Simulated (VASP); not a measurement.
# Al3InSb4 (I-42m) in VASP: notebook

Al3InSb4 is run at these levels: PBE, r2SCAN; tasks: single point.

Everything below comes from runs of VASP 6.6.1. Logs are shortened: lines on timing, memory, paths and dates and some standing lists are left out, and cuts for length are marked.

### Step 1. The cell of the first run

Symmetry: I-42m, No. 121, tetragonal system. Conventional cell: a = 6.268 Å, b = 6.268 Å, c = 12.525 Å, α = 90.00°, β = 90.00°, γ = 90.00°. Within 3.5 Å of Al (site symmetry -4) lie 4 Sb at 2.68 Å. Within 3.5 Å of Al (site symmetry -42m) lie 4 Sb at 2.67 Å. Sb (site symmetry m) has 3 Al at 2.67 to 2.68 Å and 1 In at 2.82 Å within 3.5 Å. In (site symmetry -42m) has 4 Sb at 2.82 Å within 3.7 Å.

### Step 2. Single point, PBE

Contents of INCAR:

```
SYSTEM = Al3InSb4
PREC     = Accurate       ! precision mode
ENCUT    = 500            ! plane-wave cutoff, eV
EDIFF    = 1E-6           ! SCF threshold, eV
ISMEAR   = -1             ! smearing method
SIGMA    = 0.02           ! smearing width, eV
LREAL    = .False.        ! projectors in reciprocal space
LASPH    = .True.         ! aspherical terms in the spheres
NELM     = 120            ! most SCF steps
ALGO     = Normal         ! electronic algorithm
ISIF     = 2              ! what is computed and relaxed
LWAVE    = .False.        ! write WAVECAR
LCHARG   = .False.        ! write CHGCAR
GGA      = PE             ! functional
NBANDS   = 31             ! bands
GGA_COMPAT= .False.
```

Contents of KPOINTS:

```
Automatic mesh
0
Gamma
  6 6 6
  0 0 0
```

Contents of POSCAR:

```
Al3InSb4
1.0
   -3.1340195944      3.1340195944      6.2622865926
    3.1340195944     -3.1340195944      6.2622865926
    3.1340195944      3.1340195944     -6.2622865926
Al Sb In
3 4 1
Direct
    0.7500000000      0.2500000000      0.5000000000
    0.5000000000      0.5000000000      0.0000000000
    0.2500000000      0.7500000000      0.5000000000
    0.1313277124      0.6102334572      0.0000000000
    0.8686722876      0.8686722876      0.4789057449
    0.6102334572      0.1313277124      0.0000000000
    0.3897665428      0.3897665428      0.5210942551
    0.0000000000      0.0000000000      0.0000000000
```

Potentials or basis: VASP PAW PBE potentials, release 64 (Al, Sb, In_d).

On the command line:

```
> cat potpaw_PBE.64/Al/POTCAR potpaw_PBE.64/Sb/POTCAR potpaw_PBE.64/In_d/POTCAR > POTCAR
> mpirun -np 1 vasp_std > vasp.out
```

OUTCAR:

```text
SYSTEM = Al3InSb4
   PREC = Accurate
   ENCUT = 500
   EDIFF = 1E-6
   ISMEAR = -1
   LREAL = .False.
   LASPH = .True.
   NELM = 120
   ISIF = 2
   GGA = PE

 ion  position               nearest neighbor table
   1  0.750  0.250  0.500-   7 2.68   4 2.68   6 2.68   5 2.68
   2  0.500  0.500  0.000-   5 2.67   4 2.67   6 2.67   7 2.67
   3  0.250  0.750  0.500-   7 2.68   6 2.68   4 2.68   5 2.68
   4  0.131  0.610  0.000-   2 2.67   1 2.68   3 2.68   8 2.82
   5  0.869  0.869  0.479-   2 2.67   1 2.68   3 2.68   8 2.82
   6  0.610  0.131  0.000-   2 2.67   3 2.68   1 2.68   8 2.82
   7  0.390  0.390  0.521-   2 2.67   1 2.68   3 2.68   8 2.82
   8  0.000  0.000  0.000-   5 2.82   7 2.82   6 2.82   4 2.82

  LATTYP: Found a body centered tetragonal cell.
 ALAT       =     6.2680391888
 C/A-ratio  =     1.9981644671

  Lattice vectors:

 A1 = (  -3.1340195944,   3.1340195944,   6.2622865926)
 A2 = (   3.1340195944,  -3.1340195944,   6.2622865926)
 A3 = (   3.1340195944,   3.1340195944,  -6.2622865926)

Analysis of symmetry for initial positions (statically):
=====================================================================
 Subroutine PRICEL returns:
 Original cell was already a primitive cell.

 Routine SETGRP: Setting up the symmetry group for a
 body centered tetragonal supercell.

 Subroutine GETGRP returns: Found  8 space group operations
 (whereof  8 operations were pure point group operations)
 out of a pool of 16 trial point group operations.

The static configuration has the point symmetry D_2d.

Analysis of symmetry for dynamics (positions and initial velocities):
=====================================================================
 Subroutine PRICEL returns:
 Original cell was already a primitive cell.

 Routine SETGRP: Setting up the symmetry group for a
 body centered tetragonal supercell.

 Subroutine GETGRP returns: Found  8 space group operations
 (whereof  8 operations were pure point group operations)
 out of a pool of 16 trial point group operations.

The dynamic configuration has the point symmetry D_2d.

 Subroutine INISYM returns: Found  8 space group operations
 (whereof  8 operations are pure point group operations),
 and found     1 'primitive' translations

----------------------------------------------------------------------------------------

                                     Primitive cell

  volume of cell :     246.0347

  direct lattice vectors                    reciprocal lattice vectors
    -3.134019594  3.134019594  6.262286593     0.000000000  0.159539526  0.079843040
     3.134019594 -3.134019594  6.262286593     0.159539526  0.000000000  0.079843040
     3.134019594  3.134019594 -6.262286593     0.159539526  0.159539526  0.000000000

  length of vectors
     7.672052594  7.672052594  7.672052594     0.178403395  0.178403395  0.225622961

  position of ions in fractional coordinates (direct lattice)
     0.750000000  0.250000000  0.500000000
     0.500000000  0.500000000  0.000000000
     0.250000000  0.750000000  0.500000000
     0.131327712  0.610233457  0.000000000
     0.868672288  0.868672288  0.478905745
     0.610233457  0.131327712  0.000000000
     0.389766543  0.389766543  0.521094255
     0.000000000  0.000000000  0.000000000

  ion indices of the primitive-cell ions
   primitive index   ion index
                 1           1
                 2           2
                 3           3
                 4           4
                 5           5
                 6           6
                 7           7
                 8           8

----------------------------------------------------------------------------------------

 KPOINTS: Automatic mesh

Automatic generation of k-mesh.
 Grid dimensions read from file:
 generate k-points for:    6    6    6

 Generating k-lattice:

  Cartesian coordinates                     Fractional coordinates (reciprocal lattice)
     0.000000000  0.026589921  0.013307173     0.166666667  0.000000000 -0.000000000
     0.026589921  0.000000000  0.013307173     0.000000000  0.166666667 -0.000000000
     0.026589921  0.026589921  0.000000000     0.000000000  0.000000000  0.166666667

  Length of vectors
     0.029733899  0.029733899  0.037603827

  Shift w.r.t. Gamma in fractional coordinates (k-lattice)
     0.000000000  0.000000000  0.000000000

 Subroutine IBZKPT returns following result:
 ===========================================

 Found     30 irreducible k-points:

 Following reciprocal coordinates:
            Coordinates               Weight
  0.000000  0.000000  0.000000      1.000000
  0.166667  0.000000 -0.000000      8.000000
  0.333333  0.000000 -0.000000      8.000000
  0.500000  0.000000 -0.000000      4.000000
  0.166667  0.166667 -0.000000      8.000000
  0.333333  0.166667 -0.000000     16.000000
[... 16 lines left out ...]
 -0.333333 -0.333333  0.166667      8.000000
 -0.166667 -0.333333  0.166667      8.000000
 [... further k-points ...]
   k-points           NKPTS =     30   k-points in BZ     NKDIM =     30   number of bands    NBANDS=     31
   number of dos      NEDOS =    301   number of ions     NIONS =      8
   total plane-waves  NPLWV = 175616
   dimension x,y,z NGX =    56 NGY =   56 NGZ =   56
   dimension x,y,z NGXF=   112 NGYF=  112 NGZF=  112
   ions per type =               3   4   1
   NGX,Y,Z   is equivalent  to a cutoff of  12.13, 12.13, 12.13 a.u.
   NGXF,Y,Z  is equivalent  to a cutoff of  24.27, 24.27, 24.27 a.u.
 SYSTEM =  Al3InSb4
   PREC   = accura    normal or accurate (medium, high low for compatibility)
   ISTART =      0    job   : 0-new  1-cont  2-samecut
   ICHARG =      2    charge: 1-file 2-atom 10-const
   ISPIN  =      1    spin polarized calculation?
   LNONCOLLINEAR =      F non collinear calculations
   LSORBIT =      F    spin-orbit coupling
   LASPH  =      T    aspherical Exc in radial PAW
   ENCUT  =  500.0 eV  36.75 Ry    6.06 a.u.  13.99 13.99 13.99*2*pi/ulx,y,z
   NELM   =    120;   NELMIN=  2; NELMDL= -5     # of ELM steps
   EDIFF  = 0.1E-05   stopping-criterion for ELM
   LREAL  =      F    real-space projection
   EDIFFG = 0.1E-04   stopping-criterion for IOM
   NSW    =      0    number of steps for IOM
   IBRION =     -1    ionic relax: 0-MD 1-quasi-New 2-CG
   NFREE  =      0    steps in history (QN), initial steepest desc. (CG)
   ISIF   =      2    stress and relaxation
   ISYM   =      2    0-nonsym 1-usesym 2-fastsym
   POTIM  = 0.5000    time-step for ionic-motion
   TEBEG  =    0.0;   TEEND  =   0.0 temperature during run
   PSTRESS=    0.0 pullay stress
   NELECT =      42.0000    total number of electrons
   NUPDOWN=      -1.0000    fix difference up-down
   EMIN   =  10.00;   EMAX   =-10.00  energy-range for DOS
   EFERMI =   0.00;   METHOD = LEGACY
   ISMEAR =    -1;   SIGMA  =   0.02  broadening in eV -4-tet -1-fermi 0-gaus
   EFERMI_NEDOS =   21; number of points for ismear=-14 and -15
   IALGO  =     38    algorithm
   IMIX   =      4    mixing-type and parameters
     AMIX     =   0.40;   BMIX     =  1.00
     AMIX_MAG =   1.60;   BMIX_MAG =  1.00
  volume/ion in A,a.u.               =      30.75       207.54
  Fermi-wavevector in a.u.,A,eV,Ry     =   0.908153  1.716161 11.221301  0.824742
  Thomas-Fermi vector in A             =   2.032046
   LORBIT       =      0    0 simple, 1 ext, 2 COOP (PROOUT), +10 PAW based schemes
   GGA     = PE    functional components
   LHFCALC =     F    Hartree Fock is set to
   AEXX    =    0.0000 exact exchange contribution
   IVDW    =     0    specifies the selected vdW correction
   LEPSILON=     F    determine dielectric tensor
   LRPA    =     F    only Hartree local field effects (RPA)
 non-spin polarized calculation
  energy-cutoff  :      500.00
  volume of cell :      246.03
 maximum number of plane-waves:      6350
   NGX = 27   NGY = 27   NGZ = 27

 number of electron      42.0000003 magnetization

 Free energy of the ion-electron system (eV)
  ---------------------------------------------------
  ext. energy  EPLUGINS =         0.00000000
  ---------------------------------------------------
  free energy    TOTEN  =       -31.53804839 eV

  energy without entropy =      -31.53804839  energy(sigma->0) =      -31.53804839

 E-fermi :   5.0769     XC(G=0):  -8.5888

 val. band max:        4.6908413720   @ k =   0.0000   0.0000   0.0000
 cond. band min:       5.6573405834   @ k =   0.5000   0.5000  -0.0000
 fundamental gap:      0.9664992114
 Fermi energy:         5.0769247863

 k-point     1 :       0.0000    0.0000    0.0000
  band No.  band energies     occupation
      1      -9.6826      2.00000
      2      -9.6797      2.00000
      3      -9.6797      2.00000
      4      -9.6061      2.00000
      5      -9.6032      2.00000
      6      -5.9080      2.00000
[... 23 lines left out ...]
     30       8.8011      0.00000
     31       8.9243      0.00000

 k-point     2 :       0.1667    0.0000   -0.0000
  band No.  band energies     occupation
      1      -9.6828      2.00000
      2      -9.6799      2.00000
      3      -9.6798      2.00000
      4      -9.6060      2.00000
      5      -9.6031      2.00000
      6      -5.8041      2.00000
[... 23 lines left out ...]
     30       8.5103      0.00000
     31       8.9542      0.00000

 k-point     3 :       0.3333    0.0000   -0.0000
  band No.  band energies     occupation
      1      -9.6833      2.00000
      2      -9.6804      2.00000
      3      -9.6800      2.00000
      4      -9.6057      2.00000
      5      -9.6029      2.00000
      6      -5.5031      2.00000
[... 703 lines left out ...]
     30       8.8472      0.00000
     31       9.4617      0.00000

 k-point    24 :      -0.1667   -0.3333    0.1667
  band No.  band energies     occupation
      1      -9.6831      2.00000
      2      -9.6797      2.00000
      3      -9.6796      2.00000
      4      -9.6061      2.00000
      5      -9.6030      2.00000
      6      -5.6420      2.00000
[... 23 lines left out ...]
     30       8.3374      0.00000
     31       8.9989      0.00000

 [... further k-points ...]

------------------------ aborting loop because EDIFF is reached ----------------------------------------

  FORCE on cell =-STRESS in cart. coord.  units (eV):
  Direction    XX          YY          ZZ          XY          YZ          ZX
  --------------------------------------------------------------------------------------
  -------------------------------------------------------------------------------------
  Total        2.1540622      2.1540622      2.1548020      0.0000000     -0.0000000      0.0000000
  in kB       14.0272478     14.0272478     14.0320653      0.0000000     -0.0000000      0.0000000
  external PRESSURE =      14.0288536 kB  Pullay stress =       0.0000000 kB

 VOLUME and BASIS-vectors are now :
 -----------------------------------------------------------------------------
  energy-cutoff  :      500.00
  volume of cell :      246.03
      direct lattice vectors                 reciprocal lattice vectors
    -3.134019594  3.134019594  6.262286593     0.000000000  0.159539526  0.079843040
     3.134019594 -3.134019594  6.262286593     0.159539526  0.000000000  0.079843040
     3.134019594  3.134019594 -6.262286593     0.159539526  0.159539526  0.000000000

 POSITION                                       TOTAL-FORCE (eV/Angst)
 -----------------------------------------------------------------------------------
     -0.00000      3.13402      3.13114         0.000000     -0.000000      0.000000
      0.00000      0.00000      6.26229         0.000000     -0.000000      0.000000
      3.13402     -0.00000      3.13114         0.000000     -0.000000      0.000000
      1.50090     -1.50090      4.64387        -0.015136      0.015136     -0.019428
      1.50090      1.50090      7.88070        -0.015136     -0.015136      0.019428
     -1.50090      1.50090      4.64387         0.015136     -0.015136     -0.019428
      1.63312      1.63312      1.61842         0.015136      0.015136      0.019428
      0.00000      0.00000      0.00000         0.000000     -0.000000      0.000000
 -----------------------------------------------------------------------------------
    total drift:                               -0.000001     -0.000001     -0.000002

  FREE ENERGIE OF THE ION-ELECTRON SYSTEM (eV)
  ---------------------------------------------------
  free  energy   TOTEN  =       -31.5380483944 eV

  energy  without entropy=      -31.5380483944  energy(sigma->0) =      -31.53804839
```

Run time: 6.3 min. Hardware: 1 thread of Oxide Virtual Turin-like, shared host; peak memory 0.53 GiB.

Results:

- Free energy: -31.5380 eV
- Pressure: 1.4 GPa
- Largest force: 0.029 eV/Å
- Band gap on the k mesh: 0.97 eV (least direct gap 0.98 eV)

Forces on the atoms (eV/Å):
```
Al   0.000  0.000  0.000
Al   0.000  0.000  0.000
Al   0.000  0.000  0.000
Sb  -0.015  0.015 -0.019
Sb  -0.015 -0.015  0.019
Sb   0.015 -0.015 -0.019
Sb   0.015  0.015  0.019
In   0.000  0.000  0.000
```

Caveat: spin-orbit coupling is left out, which moves the levels of the heavy elements.

### Step 3. Single point, PBE

This run uses another cell than the first one, of 31.55 Å³/atom.

Contents of INCAR:

```
SYSTEM = Al3InSb4
  PREC = Accurate
  ENCUT = 500
  EDIFF = 1E-6
  ISMEAR = -1
  SIGMA = 0.02
  LREAL = .False.
  LASPH = .True.
  NELM = 120
  ALGO = Normal
  ISIF = 2
  LWAVE = .False.
  LCHARG = .False.
  GGA = PE
  NBANDS = 31
  GGA_COMPAT = .False.
```

Contents of KPOINTS:

```
regular mesh
0
Gamma
  6 6 6
  0 0 0
```

Contents of POSCAR:

```
Al3InSb4
1.0
   -3.1607143919      3.1607143919      6.3157447101
    3.1607143919     -3.1607143919      6.3157447101
    3.1607143919      3.1607143919     -6.3157447101
Al Sb In
3 4 1
Direct
    0.7500000000      0.2500000000      0.5000000000
    0.5000000000      0.5000000000      0.0000000000
    0.2500000000      0.7500000000      0.5000000000
    0.1315833936      0.6096046379      0.0000000000
    0.8684166064      0.8684166064      0.4780212443
    0.6096046379      0.1315833936      0.0000000000
    0.3903953621      0.3903953621      0.5219787557
    0.0000000000      0.0000000000      0.0000000000
```

Potentials or basis: VASP PAW PBE potentials, release 64 (Al, Sb, In_d).

On the command line:

```
> cat potpaw_PBE.64/Al/POTCAR potpaw_PBE.64/Sb/POTCAR potpaw_PBE.64/In_d/POTCAR > POTCAR
> mpirun -np 1 vasp_std > vasp.out
```

Wall time 6.1 min (1 thread of Oxide Virtual Turin-like, shared host); peak memory 0.52 GiB.

It converged, with:

* Free energy: -31.5683 eV
* Pressure: 0.1 GPa
* Largest force: 0.015 eV/Å
* Band gap on the k mesh: 0.80 eV

Forces on the atoms (eV/Å):
```
Al   0.000  0.000  0.000
Al   0.000  0.000  0.000
Al   0.000  0.000  0.000
Sb   0.009 -0.009  0.008
Sb   0.009  0.009 -0.008
Sb  -0.009  0.009  0.008
Sb  -0.009 -0.009 -0.008
In   0.000  0.000  0.000
```

Levels at points of the mesh, in eV from the valence-band top:
```tsv
k point	band 18	band 19	band 20	band 21	band 22	band 23	band 24	band 25
(0.00, 0.00, 0.00)	-2.06	-0.05	0.00	0.00	0.80	1.35	1.36	3.04
(0.50, 0.00, 0.00)	-1.88	-1.60	-1.03	-0.95	2.48	2.54	2.75	2.78
(0.50, 0.50, 0.00)	-0.99	-0.87	-0.72	-0.72	0.90	1.08	2.20	2.55
(0.50, 0.50, 0.50)	-1.49	-1.49	-1.14	-1.14	1.07	1.35	1.35	1.67
```

Caveat: semilocal functionals underestimate gaps, and a narrow one can read as zero; spin-orbit coupling is left out, which moves the levels of the heavy elements.

(Part 1 of 2 ends here.)
